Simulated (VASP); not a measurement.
Set up this calculation in VASP 6.6.1, as the native input.

| Property | Result |
| --- | --- |
| Task | single point |
| Functional | LDA |
| Potentials or basis | VASP PAW LDA potentials, release 64 (Al, Cu) |
| Cutoff | 520 eV |
| k mesh | 10 × 10 × 10 |
| Occupations | gaussian, width 0.15 eV |
| Spin | no spin polarisation |
| Dipole correction | no |
| Further INCAR settings | ALGO = Fast; EDIFF = 1e-06; NBANDS = 26 |

The structure of Al2Cu lies in POSCAR:

```
Al2Cu
1.0
   -2.9660863797      2.9660863797      2.3929504194
    2.9660863797     -2.9660863797      2.3929504194
    2.9660863797      2.9660863797     -2.3929504194
Al Cu
4 2
Direct
    0.1595950106      0.6595950106      0.8191900212
    0.6595950106      0.8404049894      0.5000000000
    0.8404049894      0.3404049894      0.1808099788
    0.3404049894      0.1595950106      0.5000000000
    0.7500000000      0.7500000000      0.0000000000
    0.2500000000      0.2500000000      0.0000000000
```

These files were run (other wordings do the same):

INCAR

```
PREC     = Accurate       # precision mode
ENCUT    = 520            # plane-wave cutoff, eV
EDIFF    = 1E-6           # SCF threshold, eV
ISMEAR   = 0              # smearing method
SIGMA    = 0.15           # smearing width, eV
LREAL    = False          # projectors in reciprocal space
LASPH    = True           # aspherical terms in the spheres
NELM     = 100            # most SCF steps
ALGO     = Fast           # electronic algorithm
ISIF     = 2              # what is computed and relaxed
LWAVE    = False          # write WAVECAR
LCHARG   = True           # write CHGCAR
GGA      = CA             # functional
LELF     = True           # ELF
LVHAR    = True         
NBANDS   = 26             # bands
```

KPOINTS

```
Automatic mesh
0
Gamma
  10 10 10
```

Potentials or basis: VASP PAW LDA potentials, release 64 (Al, Cu).

Command:

```sh
$ cat potpaw_LDA.64/Al/POTCAR potpaw_LDA.64/Cu/POTCAR > POTCAR
$ mpirun -np 1 vasp_std > vasp.out
```

Results of the run:

- Pressure: 0.4 GPa
- Largest force: 0.005 eV/Å
- Band gap on the k mesh: zero (bands 17 and 18 overlap by 4.47 eV)

It took 4.2 min on 1 thread of Intel(R) Xeon(R) Platinum 8488C (Sapphire Rapids), with other jobs on the host, peak memory 0.31 GiB.
